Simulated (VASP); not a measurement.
# TiB4 (Cmmm) in VASP: a series of runs, part 2 of 2

VASP 6.6.1. Earlier steps stand in the parts before.

## Step 3: Single point, PBE, collinear spin

The input, INCAR:

```
ALGO = Normal ; EDIFF = 1E-7
ENCUT = 520 ; GGA = PE
ISIF = 2 ; ISMEAR = 0
ISPIN = 2 ; LASPH = True
LCHARG = False ; LMAXMIX = 4
LORBIT = 11 ; LREAL = False
LWAVE = False ; MAGMOM = 1 0 0 0 0
NBANDS = 24 ; NELM = 150
PREC = Accurate ; SIGMA = 0.1
```

The input, KPOINTS:

```
k-points
0
Gamma
  6 6 6
```

The input, POSCAR:

```
TiB4
1.0
    1.5558650676     -4.3695206651      0.0000000000
    1.5558650676      4.3695206651      0.0000000000
    0.0000000000      0.0000000000      3.0641072848
Ti B
1 4
Direct
    0.0000000000      0.0000000000      0.0000000000
    0.5959197490      0.4040802510      0.5000000000
    0.2988170923      0.7011829077      0.0000000000
    0.7011829077      0.2988170923      0.0000000000
    0.4040802510      0.5959197490      0.5000000000
```

Potentials or basis: VASP PAW PBE potentials, release 64 (Ti_sv, B).

The run is started by

```
> cat potpaw_PBE.64/Ti_sv/POTCAR potpaw_PBE.64/B/POTCAR > POTCAR
> mpirun -np 1 vasp_std > vasp.out
```

OUTCAR:

```text
EDIFF = 1E-7
   ENCUT = 520
   GGA = PE
   ISIF = 2
   ISMEAR = 0
   ISPIN = 2
   LASPH = True
   LORBIT = 11
   LREAL = False
   NELM = 150
   PREC = Accurate

 ion  position               nearest neighbor table
   1  0.000  0.000  0.000-   2 2.34   2 2.34   5 2.34   5 2.34   2 2.34   2 2.34   5 2.34   5 2.34
                             3 2.35   3 2.35   4 2.35   4 2.35
   2  0.596  0.404  0.500-   5 1.68   4 1.79   4 1.79   1 2.34   1 2.34   1 2.34   1 2.34
   3  0.299  0.701  0.000-   4 1.77   4 1.77   5 1.79   5 1.79   1 2.35   1 2.35
   4  0.701  0.299  0.000-   3 1.77   3 1.77   2 1.79   2 1.79   1 2.35   1 2.35
   5  0.404  0.596  0.500-   2 1.68   3 1.79   3 1.79   1 2.34   1 2.34   1 2.34   1 2.34

  LATTYP: Found a base centered orthorhombic cell.
 ALAT       =     3.1117301352
 B/A-ratio  =     2.8084187736
 C/A-ratio  =     0.9846957004

  Lattice vectors:

 A1 = (   1.5558650676,  -4.3695206651,   0.0000000000)
 A2 = (   1.5558650676,   4.3695206651,   0.0000000000)
 A3 = (   0.0000000000,   0.0000000000,   3.0641072848)

Analysis of symmetry for initial positions (statically):
=====================================================================
 Subroutine PRICEL returns:
 Original cell was already a primitive cell.

 Routine SETGRP: Setting up the symmetry group for a
 base centered orthorhombic supercell.

 Subroutine GETGRP returns: Found  8 space group operations
 (whereof  8 operations were pure point group operations)
 out of a pool of  8 trial point group operations.

The static configuration has the point symmetry D_2h.

Analysis of symmetry for dynamics (positions and initial velocities):
=====================================================================
 Subroutine PRICEL returns:
 Original cell was already a primitive cell.

 Routine SETGRP: Setting up the symmetry group for a
 base centered orthorhombic supercell.

 Subroutine GETGRP returns: Found  8 space group operations
 (whereof  8 operations were pure point group operations)
 out of a pool of  8 trial point group operations.

The dynamic configuration has the point symmetry D_2h.

Analysis of structural, dynamic, and magnetic symmetry:
=====================================================================
 Subroutine PRICEL returns:
 Original cell was already a primitive cell.

 Routine SETGRP: Setting up the symmetry group for a
 base centered orthorhombic supercell.

 Subroutine GETGRP returns: Found  8 space group operations
 (whereof  8 operations were pure point group operations)
 out of a pool of  8 trial point group operations.

The overall configuration has the point symmetry D_2h.

 Subroutine INISYM returns: Found  8 space group operations
 (whereof  8 operations are pure point group operations),
 and found     1 'primitive' translations

----------------------------------------------------------------------------------------

                                     Primitive cell

  volume of cell :      41.6620

  direct lattice vectors                    reciprocal lattice vectors
     1.555865068 -4.369520665  0.000000000     0.321364629 -0.114429027  0.000000000
     1.555865068  4.369520665  0.000000000     0.321364629  0.114429027  0.000000000
     0.000000000  0.000000000  3.064107285     0.000000000  0.000000000  0.326359330

  length of vectors
[... 87 lines left out ...]
   NELM   =    150;   NELMIN=  2; NELMDL= -5     # of ELM steps
   EDIFF  = 0.1E-06   stopping-criterion for ELM
   LREAL  =      F    real-space projection
   EDIFFG = 0.1E-05   stopping-criterion for IOM
   NSW    =      0    number of steps for IOM
   IBRION =     -1    ionic relax: 0-MD 1-quasi-New 2-CG
   NFREE  =      0    steps in history (QN), initial steepest desc. (CG)
   ISIF   =      2    stress and relaxation
   ISYM   =      2    0-nonsym 1-usesym 2-fastsym
   POTIM  = 0.5000    time-step for ionic-motion
   TEBEG  =    0.0;   TEEND  =   0.0 temperature during run
   PSTRESS=    0.0 pullay stress
   NELECT =      24.0000    total number of electrons
   NUPDOWN=      -1.0000    fix difference up-down
   EMIN   =  10.00;   EMAX   =-10.00  energy-range for DOS
   EFERMI =   0.00;   METHOD = LEGACY
   ISMEAR =     0;   SIGMA  =   0.10  broadening in eV -4-tet -1-fermi 0-gaus
   EFERMI_NEDOS =   21; number of points for ismear=-14 and -15
   IALGO  =     38    algorithm
   IMIX   =      4    mixing-type and parameters
     AMIX     =   0.40;   BMIX     =  1.00
     AMIX_MAG =   1.60;   BMIX_MAG =  1.00
  volume/ion in A,a.u.               =       8.33        56.23
  Fermi-wavevector in a.u.,A,eV,Ry     =   1.362172  2.574132 25.245789  1.855513
  Thomas-Fermi vector in A             =   2.488685
   LORBIT       =     11    0 simple, 1 ext, 2 COOP (PROOUT), +10 PAW based schemes
   GGA     = PE    functional components
   LHFCALC =     F    Hartree Fock is set to
   AEXX    =    0.0000 exact exchange contribution
   IVDW    =     0    specifies the selected vdW correction
   LEPSILON=     F    determine dielectric tensor
   LRPA    =     F    only Hartree local field effects (RPA)
 spin polarized calculation
 Gauss-broadening in eV      SIGMA  =   0.10
  energy-cutoff  :      520.00
  volume of cell :       41.66
 maximum number of plane-waves:      1136
 NGX is ok and might be reduce to    36

 number of electron      24.0000004 magnetization       0.0000143

 number of electron      24.0000004 magnetization      -0.0000052

 Free energy of the ion-electron system (eV)
  ---------------------------------------------------
  ext. energy  EPLUGINS =         0.00000000
  ---------------------------------------------------
  free energy    TOTEN  =       -36.36282101 eV

  energy without entropy =      -36.35605760  energy(sigma->0) =      -36.35943930

 E-fermi :   7.5686     XC(G=0): -12.2051

 val. band max:        7.5380193518   @ k =   0.3333   0.0000   0.0000
 cond. band min:       7.5965500406   @ k =   0.5000   0.1667   0.3333
 fundamental gap:      0.0585306888
 Fermi energy:         7.5686399376

 spin component 1

 k-point     1 :       0.0000    0.0000    0.0000
  band No.  band energies     occupation
      1     -49.0110      1.00000
      2     -25.3785      1.00000
      3     -25.2716      1.00000
      4     -25.0817      1.00000
      5      -5.5798      1.00000
      6      -0.3974      1.00000
[... 637 lines left out ...]
     23      18.6130      0.00000
     24      21.0317      0.00000

 [... further k-points ...]

 spin component 2

 k-point     1 :       0.0000    0.0000    0.0000
  band No.  band energies     occupation
      1     -49.0109      1.00000
      2     -25.3784      1.00000
      3     -25.2716      1.00000
      4     -25.0816      1.00000
      5      -5.5798      1.00000
      6      -0.3974      1.00000
[... 637 lines left out ...]
     23      18.6130      0.00000
     24      21.0317      0.00000

 [... further k-points ...]
[... 5 lines left out ...]
  --------------------------------------------------------------------------------------
  -------------------------------------------------------------------------------------
  Total        0.2709145     -0.1748287     -0.1262206     -0.0000000      0.0000000      0.0000000
  in kB       10.4184509     -6.7233192     -4.8540157     -0.0000000      0.0000000      0.0000000
  external PRESSURE =      -0.3862947 kB  Pullay stress =       0.0000000 kB

 VOLUME and BASIS-vectors are now :
 -----------------------------------------------------------------------------
  energy-cutoff  :      520.00
  volume of cell :       41.66
      direct lattice vectors                 reciprocal lattice vectors
     1.555865068 -4.369520665  0.000000000     0.321364629 -0.114429027  0.000000000
     1.555865068  4.369520665  0.000000000     0.321364629  0.114429027  0.000000000
     0.000000000  0.000000000  3.064107285     0.000000000  0.000000000  0.326359330

 POSITION                                       TOTAL-FORCE (eV/Angst)
 -----------------------------------------------------------------------------------
      0.00000      0.00000      0.00000         0.000000      0.000000      0.000000
      1.55587     -0.83825      1.53205         0.000000      0.059853      0.000000
      1.55587      1.75815      0.00000         0.000000      0.047893      0.000000
      1.55587     -1.75815      0.00000         0.000000     -0.047893      0.000000
      1.55587      0.83825      1.53205         0.000000     -0.059853     -0.000000
 -----------------------------------------------------------------------------------
    total drift:                                0.000000      0.000000     -0.000000

  FREE ENERGIE OF THE ION-ELECTRON SYSTEM (eV)
  ---------------------------------------------------
  free  energy   TOTEN  =       -36.3628210077 eV

  energy  without entropy=      -36.3560576009  energy(sigma->0) =      -36.35943930

 total charge

# of ion       s       p       d       tot
------------------------------------------
    1        2.183   6.220   2.029  10.432
    2        0.713   1.259   0.000   1.972
    3        0.686   1.265   0.000   1.951
    4        0.686   1.265   0.000   1.951
    5        0.713   1.259   0.000   1.972
--------------------------------------------------
tot          4.980  11.268   2.029  18.277

 magnetization (x)

# of ion       s       p       d       tot
------------------------------------------
    1        0.000   0.000   0.000   0.000
    2        0.000  -0.000   0.000  -0.000
    3        0.000  -0.000   0.000   0.000
    4        0.000  -0.000   0.000   0.000
    5        0.000  -0.000   0.000  -0.000
--------------------------------------------------
tot          0.000  -0.000   0.000   0.000
```

OSZICAR:

```text
N       E                     dE             d eps       ncg     rms          rms(c)
DAV:   1     0.170942708377E+03    0.17094E+03   -0.10833E+04  5008   0.104E+03
DAV:   2    -0.302088570500E+02   -0.20115E+03   -0.19077E+03  5352   0.314E+02
DAV:   3    -0.425956673365E+02   -0.12387E+02   -0.12194E+02  6952   0.733E+01
DAV:   4    -0.429586506574E+02   -0.36298E+00   -0.36251E+00  6128   0.112E+01
DAV:   5    -0.429676631727E+02   -0.90125E-02   -0.90117E-02  6864   0.163E+00    0.183E+01
DAV:   6    -0.369645773731E+02    0.60031E+01   -0.21215E+01  5944   0.425E+01    0.681E+00
DAV:   7    -0.365330947046E+02    0.43148E+00   -0.81753E+00  5712   0.219E+01    0.562E+00
DAV:   8    -0.364093769779E+02    0.12372E+00   -0.14411E+00  6696   0.828E+00    0.208E+00
DAV:   9    -0.363598921424E+02    0.49485E-01   -0.36254E-01  5920   0.469E+00    0.901E-01
DAV:  10    -0.363649549088E+02   -0.50628E-02   -0.14892E-02  6168   0.872E-01    0.517E-01
DAV:  11    -0.363631301612E+02    0.18247E-02   -0.40496E-03  6432   0.497E-01    0.157E-01
DAV:  12    -0.363628980253E+02    0.23214E-03   -0.34888E-03  6640   0.429E-01    0.984E-02
DAV:  13    -0.363628226862E+02    0.75339E-04   -0.44193E-04  5656   0.156E-01    0.242E-02
DAV:  14    -0.363628213796E+02    0.13067E-05   -0.99182E-06  6224   0.251E-02    0.137E-02
DAV:  15    -0.363628210871E+02    0.29247E-06   -0.25348E-06  6392   0.116E-02    0.325E-03
DAV:  16    -0.363628209711E+02    0.11598E-06   -0.45809E-07  5904   0.403E-03    0.113E-03
DAV:  17    -0.363628210077E+02   -0.36597E-07   -0.31283E-08  2888   0.125E-03
   1 F= -.36362821E+02 E0= -.36359439E+02  d E =-.676341E-02  mag=    -0.0000
```

Wall time 3.3 min (1 thread of Intel Xeon Platinum 8488C (Sapphire Rapids), shared host); peak memory 0.24 GiB.

Results:

```yaml
Free_energy: -36.3628 eV
Pressure: 0.0 GPa
Largest_force: 0.060 eV/Å
Band_gap_on_the_k_mesh: zero (filled and empty bands overlap)
Net_moment: 0.00 μB per cell
Valence_electrons_inside_the_program's_atomic_spheres: Ti 10.43; B 1.97, 1.95 (each value once)
```

Forces on the atoms (eV/Å):
```
Ti   0.000  0.000  0.000
B    0.000  0.060  0.000
B    0.000  0.048  0.000
B    0.000 -0.048  0.000
B    0.000 -0.060  0.000
```

The gap in the log of VASP goes by the Fermi energy; the results here count the filled bands.